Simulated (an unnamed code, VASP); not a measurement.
**OsCl3 in VASP and in the unnamed code**

File INCAR:

```
SYSTEM = OsCl3
PREC     = Accurate       ! precision mode
ENCUT    = 520            ! plane-wave cutoff, eV
EDIFF    = 1E-6           ! SCF threshold, eV
ISMEAR   = 0              ! smearing method
SIGMA    = 0.05           ! smearing width, eV
LREAL    = .False.        ! projectors in reciprocal space
LASPH    = .True.         ! aspherical terms in the spheres
NELM     = 150            ! most SCF steps
ALGO     = Normal         ! electronic algorithm
ISIF     = 2              ! what is computed and relaxed
LWAVE    = .False.        ! write WAVECAR
LCHARG   = .True.         ! write CHGCAR
ISPIN    = 2              ! spin polarisation
MAGMOM   = 2.08 0.13 0.13 0.16 ! initial moments
LORBIT   = 11             ! projections on sites
LMAXMIX  = 4              ! l up to which the mixer works
LDAU     = .True.         ! DFT+U
LDAUTYPE = 2            
LDAUL    = 2 -1           ! shell
LDAUU    = 2 0            ! U, eV
LDAUJ    = 0 0          
LDAUPRINT= 1            
GGA      = PE             ! functional
LELF     = .True.         ! ELF
LVHAR    = .True.       
NBANDS   = 26             ! bands
```

The input KPOINTS:

```
Automatic mesh
0
Gamma
  6 6 6
  0 0 0
```

Contents of POSCAR:

```
OsCl3
1.0
    4.8823998952      0.0000000000      0.0000000000
    0.0000000000      4.8823998952      0.0000000000
    0.0000000000      0.0000000000      4.8823998952
Os Cl
1 3
Direct
    0.0000000000      0.0000000000      0.0000000000
    0.5000000000      0.0000000000      0.0000000000
    0.0000000000      0.0000000000      0.5000000000
    0.0000000000      0.5000000000      0.0000000000
```

Input for the unnamed code:

```yaml
crystal:
  lattice:
    - [4.8823998952, 0.0, 0.0]
    - [0.0, 4.8823998952, 0.0]
    - [0.0, 0.0, 4.8823998952]
  atoms:
    - { symbol: Os, position: [0.0, 0.0, 0.0], spin: 2.05 }
    - { symbol: Cl, position: [0.5, 0.0, 0.0] }
    - { symbol: Cl, position: [0.0, 0.0, 0.5] }
    - { symbol: Cl, position: [0.0, 0.5, 0.0] }
basis:
  ecutwfc: 420
  ecutrho_ratio: 4
kpoints:
  mp_grid: { grid: [6, 6, 6] }
hamiltonian:
  xc: pbe
  hubbard:
    sites:
      - { species: Os, l: d, u_eff: 2.0, starting_ns: start.occupation_matrices }
    ns_hold: { iters: 6 }
scf:
  occupations: { method: gaussian, width: 0.05 }
  lower_state_search: "off"
output:
  forces: true
  stress: true
  eigenvalues: true
  populations: true
  hubbard: { sites: [{ species: Os, l: d }] }
  write_density: true
  write_potential: true
  elf: true
  volumetric_format: npy
magnetization:
  spin_polarized: true
```

Alike in both runs: task single point; functional PBE; k mesh 6 × 6 × 6; occupations gaussian, width 0.05 eV; collinear spin; Hubbard terms Os d U = 2.0 eV.

|  | VASP | unnamed code |
| --- | --- | --- |
| version | VASP 6.6.1 | unnamed code |
| potentials or method | VASP PAW PBE potentials, release 64 (Os, Cl) | scalar-relativistic, plane waves, PAW |
| plane-wave cutoff (eV) | 520 | 420 |
| valence electrons in the cell | 29 | 37 |

The unnamed code gave:

| Quantity | Value |
| --- | --- |
| gap on the k mesh at the Fermi level (eV) | none |
| pressure (GPa) | -1.6 |
| traceless stress, the component that is largest in VASP (GPa) | 0.34 |
| net moment per atom (μB) | 0.71 |
| size of the moment on the site where the two differ most (μB) | 1.89 |

Problem. What did VASP give for the same quantities?

Solution. gap on the k mesh at the Fermi level (eV): none; pressure (GPa): -0.3; traceless stress, the component that is largest in VASP (GPa): 0.00; net moment per atom (μB): 0.85; size of the moment on the site where the two differ most (μB): 3.03.

The net moments are unlike, so the other rows may belong to different states. Site moments also hang on the region over which each program counts them. The programs project onto different local orbitals, so the same U acts differently, and such runs can settle in different states. A gap of «none» marks a metal or a gap that the smearing closes. VASP's potentials hold 29 valence electrons a cell and the unnamed code's 37, so a difference there can come from the potentials and not from the codes. The unnamed code's warnings: filled band counts differ across k points, symmetry narrowed by occupation matrices, xc potential rough in thin density.

Neither program's run includes spin-orbit coupling.

Time and hardware:

- unnamed code: 16 s of wall time on 2 threads of an Arm Neoverse V2, started by `dft run input.yaml --threads 2 --pin off --max-ram 2662MiB --backend cpu --events-out ev --progress --plain --runs-dir out`.

Each run was timed once on a host shared with other jobs, which can slow it. A time includes anything else that the run computed. The unnamed code was a development build.
